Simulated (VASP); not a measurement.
Wanted: the native input for a VASP 6.6.1 run.

```
Task                   : single point
Functional             : PBE
Potentials or basis    : VASP PAW PBE potentials, release 64 (Sn_d, Ge_d)
Cutoff                 : 500 eV
k mesh                 : 4 × 4 × 2
Occupations            : gaussian, width 0.2 eV
Spin                   : no spin polarisation
Dipole correction      : no
Further INCAR settings : ALGO = Normal; EDIFF = 1e-06; NBANDS = 51
```

The structure of Sn2Ge lies in POSCAR:

```
Sn2Ge
1.0
    4.5260582594      0.0000000000      0.0000000000
   -2.2630291297      3.9196814317      0.0000000000
    0.0000000000      0.0000000000     11.0392408596
Sn Ge
4 2
Direct
    0.0000000000      0.0000000000      0.8710067871
    0.3333333333      0.6666666667      0.7727460766
    0.0000000000      0.0000000000      0.1289932129
    0.6666666667      0.3333333333      0.2272539234
    0.3333333333      0.6666666667      0.5278947691
    0.6666666667      0.3333333333      0.4721052309
```

One way to write it, as run:

INCAR

```
  PREC = Accurate
  ENCUT = 500
  EDIFF = 1E-6
  ISMEAR = 0
  SIGMA = 0.2
  LREAL = False
  LASPH = True
  NELM = 120
  ALGO = Normal
  ISIF = 2
  LWAVE = False
  LCHARG = False
  GGA = PE
  NBANDS = 51
  GGA_COMPAT = False
```

KPOINTS

```
Automatic mesh
0
Gamma
  4 4 2
```

Potentials or basis: VASP PAW PBE potentials, release 64 (Sn_d, Ge_d).

Run with:

```sh
$ cat potpaw_PBE.64/Sn_d/POTCAR potpaw_PBE.64/Ge_d/POTCAR > POTCAR
$ mpirun -np 1 vasp_std > vasp.out
```

Results of the run:

- Pressure: 0.0 GPa
- Largest force: 0.043 eV/Å
- Band gap on the k mesh: zero (bands 42 and 43 overlap by 0.36 eV)

Caveat: the k points lie up to 0.40 Å⁻¹ apart; semilocal functionals underestimate gaps, and a narrow one can read as zero; spin-orbit coupling is left out, which moves the levels of the heavy elements.

Wall time 110 s on 1 thread of Intel Xeon 8481C (shared host), peak memory 0.33 GiB.
